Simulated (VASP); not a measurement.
# Ga3BAs4 (I-42m) in VASP: relaxation of cell and atoms with PBE

Aim: the relaxation of cell and atoms of Ga3BAs4 with PBE.

Everything below comes from runs of VASP 6.6.1. Logs are shortened: lines on timing, memory, paths and dates and some standing lists are left out, and cuts for length are marked.

## 1. The cell of the first run

The structure is tetragonal, space group I-42m (No. 121). Conventional cell: a = 5.516 Å, b = 5.516 Å, c = 10.948 Å, α = 90.00°, β = 90.00°, γ = 90.00°. Ga (site symmetry -42m) has 4 As at 2.52 Å within 3.3 Å. Within 3.2 Å of Ga (site symmetry -4) lie 4 As at 2.46 Å. Within 2.8 Å of B (site symmetry -42m) lie 4 As at 2.13 Å. Within 2.8 Å of As (site symmetry m) lie 1 B at 2.13 Å and 3 Ga at 2.46 to 2.52 Å.

## 2. Relaxation of cell and atoms, PBE

INCAR reads:

```
ALGO     = Normal         # electronic algorithm
EDIFF    = 1E-6           # SCF threshold, eV
EDIFFG   = -0.01          # ionic threshold
ENCUT    = 600            # plane-wave cutoff, eV
GGA      = PE             # functional
IBRION   = 2              # ionic algorithm
ISIF     = 3              # what is computed and relaxed
ISMEAR   = 0              # smearing method
KPAR     = 2            
LASPH    = T              # aspherical terms in the spheres
LCHARG   = F              # write CHGCAR
LREAL    = F              # projectors in reciprocal space
LWAVE    = F              # write WAVECAR
NELM     = 60             # most SCF steps
NSW      = 100            # ionic steps
PREC     = Accurate       # precision mode
SIGMA    = 0.02           # smearing width, eV
```

KPOINTS reads:

```
k-points
0
Gamma
  8 8 8
```

POSCAR reads:

```
Ga3BAs4
1.0
   -2.7582240656      2.7582240656      5.4741478839
    2.7582240656     -2.7582240656      5.4741478839
    2.7582240656      2.7582240656     -5.4741478839
Ga B As
3 1 4
Direct
    0.0000000000      0.0000000000      0.0000000000
    0.2500000000      0.7500000000      0.5000000000
    0.7500000000      0.2500000000      0.5000000000
    0.5000000000      0.5000000000      0.0000000000
    0.6056215404      0.6056215404      0.4406930713
    0.1649284691      0.1649284691      0.5593069287
    0.8350715309      0.3943784596      0.0000000000
    0.3943784596      0.8350715309      0.0000000000
```

Potentials or basis: VASP PAW PBE potentials, release 64 (Ga_d, B, As).

The run is started by

```bash
> cat potpaw_PBE.64/Ga_d/POTCAR potpaw_PBE.64/B/POTCAR potpaw_PBE.64/As/POTCAR > POTCAR
> mpirun -np 2 vasp_std > vasp.out
```

OUTCAR:

```text
EDIFF = 1E-6
   EDIFFG = -0.01
   ENCUT = 600
   GGA = PE
   IBRION = 2
   ISIF = 3
   ISMEAR = 0
   LASPH = T
   LREAL = F
   NELM = 60
   NSW = 100
   PREC = Accurate

 ion  position               nearest neighbor table
   1  0.000  0.000  0.000-   7 2.52   8 2.52   5 2.52   6 2.52
   2  0.250  0.750  0.500-   6 2.46   8 2.46   7 2.46   5 2.46
   3  0.750  0.250  0.500-   6 2.46   7 2.46   8 2.46   5 2.46
   4  0.500  0.500  0.000-   5 2.13   7 2.13   8 2.13   6 2.13
   5  0.606  0.606  0.441-   4 2.13   3 2.46   2 2.46   1 2.52
   6  0.165  0.165  0.559-   4 2.13   3 2.46   2 2.46   1 2.52
   7  0.835  0.394  0.000-   4 2.13   2 2.46   3 2.46   1 2.52
   8  0.394  0.835  0.000-   4 2.13   3 2.46   2 2.46   1 2.52

  LATTYP: Found a body centered tetragonal cell.
 ALAT       =     5.5164481312
 C/A-ratio  =     1.9846639554

  Lattice vectors:

 A1 = (  -2.7582240656,   2.7582240656,   5.4741478839)
 A2 = (   2.7582240656,  -2.7582240656,   5.4741478839)
 A3 = (   2.7582240656,   2.7582240656,  -5.4741478839)

Analysis of symmetry for initial positions (statically):
=====================================================================
 Subroutine PRICEL returns:
 Original cell was already a primitive cell.

 Routine SETGRP: Setting up the symmetry group for a
 body centered tetragonal supercell.

 Subroutine GETGRP returns: Found  8 space group operations
 (whereof  8 operations were pure point group operations)
 out of a pool of 16 trial point group operations.

The static configuration has the point symmetry D_2d.

Analysis of symmetry for dynamics (positions and initial velocities):
=====================================================================
 Subroutine PRICEL returns:
 Original cell was already a primitive cell.

 Routine SETGRP: Setting up the symmetry group for a
 body centered tetragonal supercell.

 Subroutine GETGRP returns: Found  8 space group operations
 (whereof  8 operations were pure point group operations)
 out of a pool of 16 trial point group operations.

The dynamic configuration has the point symmetry D_2d.

 Subroutine INISYM returns: Found  8 space group operations
 (whereof  8 operations are pure point group operations),
 and found     1 'primitive' translations

----------------------------------------------------------------------------------------

                                     Primitive cell

  volume of cell :     166.5849

  direct lattice vectors                    reciprocal lattice vectors
    -2.758224066  2.758224066  5.474147884     0.000000000  0.181276063  0.091338417
     2.758224066 -2.758224066  5.474147884     0.181276063  0.000000000  0.091338417
     2.758224066  2.758224066 -5.474147884     0.181276063  0.181276063  0.000000000

  length of vectors
     6.721747916  6.721747916  6.721747916     0.202986988  0.202986988  0.256363067

  position of ions in fractional coordinates (direct lattice)
     0.000000000  0.000000000  0.000000000
     0.250000000  0.750000000  0.500000000
     0.750000000  0.250000000  0.500000000
     0.500000000  0.500000000  0.000000000
     0.605621540  0.605621540  0.440693071
     0.164928469  0.164928469  0.559306929
     0.835071531  0.394378460  0.000000000
     0.394378460  0.835071531  0.000000000

  ion indices of the primitive-cell ions
   primitive index   ion index
                 1           1
                 2           2
                 3           3
                 4           4
                 5           5
                 6           6
                 7           7
                 8           8

----------------------------------------------------------------------------------------

 KPOINTS: k-points

Automatic generation of k-mesh.
 Grid dimensions read from file:
 generate k-points for:    8    8    8

 Generating k-lattice:

  Cartesian coordinates                     Fractional coordinates (reciprocal lattice)
     0.000000000  0.022659508  0.011417302     0.125000000  0.000000000 -0.000000000
     0.022659508  0.000000000  0.011417302     0.000000000  0.125000000 -0.000000000
     0.022659508  0.022659508  0.000000000     0.000000000  0.000000000  0.125000000

  Length of vectors
     0.025373374  0.025373374  0.032045383

  Shift w.r.t. Gamma in fractional coordinates (k-lattice)
     0.000000000  0.000000000  0.000000000

 Subroutine IBZKPT returns following result:
 ===========================================

 Found     59 irreducible k-points:

 Following reciprocal coordinates:
            Coordinates               Weight
  0.000000  0.000000  0.000000      1.000000
  0.125000  0.000000  0.000000      8.000000
  0.250000  0.000000  0.000000      8.000000
  0.375000  0.000000  0.000000      8.000000
  0.500000  0.000000  0.000000      4.000000
  0.125000  0.125000  0.000000      8.000000
[... 16 lines left out ...]
  0.250000  0.125000  0.125000     16.000000
  0.375000  0.125000  0.125000      8.000000
 [... further k-points ...]
   k-points           NKPTS =     59   k-points in BZ     NKDIM =     59   number of bands    NBANDS=     37
   number of dos      NEDOS =    301   number of ions     NIONS =      8
   total plane-waves  NPLWV = 157464
   dimension x,y,z NGX =    54 NGY =   54 NGZ =   54
   dimension x,y,z NGXF=   108 NGYF=  108 NGZF=  108
   ions per type =               3   1   4
   NGX,Y,Z   is equivalent  to a cutoff of  13.36, 13.36, 13.36 a.u.
   NGXF,Y,Z  is equivalent  to a cutoff of  26.71, 26.71, 26.71 a.u.
 SYSTEM =  unknown system
   PREC   = accura    normal or accurate (medium, high low for compatibility)
   ISTART =      0    job   : 0-new  1-cont  2-samecut
   ICHARG =      2    charge: 1-file 2-atom 10-const
   ISPIN  =      1    spin polarized calculation?
   LNONCOLLINEAR =      F non collinear calculations
   LSORBIT =      F    spin-orbit coupling
   LASPH  =      T    aspherical Exc in radial PAW
   ENCUT  =  600.0 eV  44.10 Ry    6.64 a.u.  13.43 13.43 13.43*2*pi/ulx,y,z
   NELM   =     60;   NELMIN=  2; NELMDL= -5     # of ELM steps
   EDIFF  = 0.1E-05   stopping-criterion for ELM
   LREAL  =      F    real-space projection
   EDIFFG = -.1E-01   stopping-criterion for IOM
   NSW    =    100    number of steps for IOM
   IBRION =      2    ionic relax: 0-MD 1-quasi-New 2-CG
   NFREE  =      1    steps in history (QN), initial steepest desc. (CG)
   ISIF   =      3    stress and relaxation
   ISYM   =      2    0-nonsym 1-usesym 2-fastsym
   POTIM  = 0.5000    time-step for ionic-motion
   TEBEG  =    0.0;   TEEND  =   0.0 temperature during run
   PSTRESS=    0.0 pullay stress
   NELECT =      62.0000    total number of electrons
   NUPDOWN=      -1.0000    fix difference up-down
   EMIN   =  10.00;   EMAX   =-10.00  energy-range for DOS
   EFERMI =   0.00;   METHOD = LEGACY
   ISMEAR =     0;   SIGMA  =   0.02  broadening in eV -4-tet -1-fermi 0-gaus
   EFERMI_NEDOS =   21; number of points for ismear=-14 and -15
   IALGO  =     38    algorithm
   IMIX   =      4    mixing-type and parameters
     AMIX     =   0.40;   BMIX     =  1.00
     AMIX_MAG =   1.60;   BMIX_MAG =  1.00
  volume/ion in A,a.u.               =      20.82       140.52
  Fermi-wavevector in a.u.,A,eV,Ry     =   1.177588  2.225319 18.867396  1.386714
  Thomas-Fermi vector in A             =   2.313932
   LORBIT       =      0    0 simple, 1 ext, 2 COOP (PROOUT), +10 PAW based schemes
   GGA     = PE    functional components
   LHFCALC =     F    Hartree Fock is set to
   AEXX    =    0.0000 exact exchange contribution
   IVDW    =     0    specifies the selected vdW correction
   LEPSILON=     F    determine dielectric tensor
   LRPA    =     F    only Hartree local field effects (RPA)
 conjugate gradient relaxation of ions
 non-spin polarized calculation
 Gauss-broadening in eV      SIGMA  =   0.02
  energy-cutoff  :      600.00
  volume of cell :      166.58
 maximum number of plane-waves:      5596
 NGX is ok and might be reduce to    54

--------------------------------------- Ionic step        1  -------------------------------------------

 number of electron      61.9999997 magnetization

 Free energy of the ion-electron system (eV)
  ---------------------------------------------------
  ext. energy  EPLUGINS =         0.00000000
  ---------------------------------------------------
  free energy    TOTEN  =       -35.65603256 eV

  energy without entropy =      -35.65603256  energy(sigma->0) =      -35.65603256

------------------------ aborting loop because EDIFF is reached ----------------------------------------

  FORCE on cell =-STRESS in cart. coord.  units (eV):
  Direction    XX          YY          ZZ          XY          YZ          ZX
  --------------------------------------------------------------------------------------
  -------------------------------------------------------------------------------------
  Total        0.2535364      0.2535364      0.2621351      0.0000000      0.0000000      0.0000000
  in kB        2.4384579      2.4384579      2.5211583      0.0000000      0.0000000      0.0000000
  external PRESSURE =       2.4660247 kB  Pullay stress =       0.0000000 kB
[... 69 lines left out ...]
  energy  without entropy=      -35.6564515310  energy(sigma->0) =      -35.65645153

--------------------------------------- Ionic step        3  -------------------------------------------

 number of electron      62.0000000 magnetization

 Free energy of the ion-electron system (eV)
  ---------------------------------------------------
  ext. energy  EPLUGINS =         0.00000000
  ---------------------------------------------------
  free energy    TOTEN  =       -35.65650200 eV

  energy without entropy =      -35.65650200  energy(sigma->0) =      -35.65650200

 E-fermi :   4.2739     XC(G=0):  -9.6848

 val. band max:        4.1404643536   @ k =   0.0000   0.0000   0.0000
 cond. band min:       4.7865348003   @ k =   0.0000   0.0000   0.0000
 fundamental gap:      0.6460704467
 Fermi energy:         4.2739428838

 k-point     1 :       0.0000    0.0000    0.0000
  band No.  band energies     occupation
      1     -10.8057      2.00000
      2     -10.8057      2.00000
      3     -10.8010      2.00000
      4     -10.7531      2.00000
      5     -10.7080      2.00000
      6     -10.7050      2.00000
[... 949 lines left out ...]
     36       7.8273      0.00000
     37       8.0688      0.00000

 [... further k-points ...]

------------------------ aborting loop because EDIFF is reached ----------------------------------------

  FORCE on cell =-STRESS in cart. coord.  units (eV):
  Direction    XX          YY          ZZ          XY          YZ          ZX
  --------------------------------------------------------------------------------------
  -------------------------------------------------------------------------------------
  Total        0.0675602      0.0675602      0.0730220      0.0000000      0.0000000      0.0000000
  in kB        0.6474858      0.6474858      0.6998311      0.0000000      0.0000000      0.0000000
  external PRESSURE =       0.6649342 kB  Pullay stress =       0.0000000 kB
[... 23 lines left out ...]
  FREE ENERGIE OF THE ION-ELECTRON SYSTEM (eV)
  ---------------------------------------------------
  free  energy   TOTEN  =       -35.6565020044 eV

  energy  without entropy=      -35.6565020044  energy(sigma->0) =      -35.65650200

 reached required accuracy - stopping structural energy minimisation
```

Wall time 8.1 min (2 MPI ranks of Intel Xeon 6975P-C (Granite Rapids), shared host); peak memory 0.67 GiB.

Results:

```yaml
Free_energy: -35.6565 eV
Relaxed_volume: 20.90 Å³/atom
Relaxed_cell: a = 6.730 Å, b = 6.730 Å, c = 6.730 Å, α = 131.55°, β = 131.55°, γ = 70.94°
Space_group_after_relaxing_to_0.1_Å: I-42m (No. 121)
Energy_gained_by_relaxing: 0.1 meV/atom
Ionic_steps: 3
Pressure_after_relaxing: 0.1 GPa
Band_gap_on_the_k_mesh: 0.65 eV
```

Forces in eV/Å, atoms in the order of the input:
```
Ga   0.000  0.000  0.000
Ga   0.000  0.000  0.000
Ga   0.000  0.000  0.000
B    0.000  0.000  0.000
As   0.002  0.002  0.000
As  -0.002 -0.002  0.000
As  -0.002  0.002  0.000
As   0.002 -0.002  0.000
```

The path:
```
step  energy change (eV)  largest force (eV/Å)  pressure (GPa)  volume (Å³)
   1              0.0000                0.0090            0.25       166.58
   2             -0.0004                0.0016           -0.08       167.36
   3             -0.0005                0.0030            0.07       167.17
```

Final structure:
```
Ga B As
1.0
    -2.76144    2.76144    5.48075
     2.76144   -2.76144    5.48075
     2.76144    2.76144   -5.48075
Ga B As
3 1 4
Direct
  0.00000 0.00000 0.00000
  0.25000 0.75000 0.50000
  0.75000 0.25000 0.50000
  0.50000 0.50000 0.00000
  0.60566 0.60566 0.44078
  0.16488 0.16488 0.55922
  0.83512 0.39434 0.00000
  0.39434 0.83512 0.00000
```

Caveat: semilocal functionals underestimate gaps, and a narrow one can read as zero. A k mesh can miss the band edges.
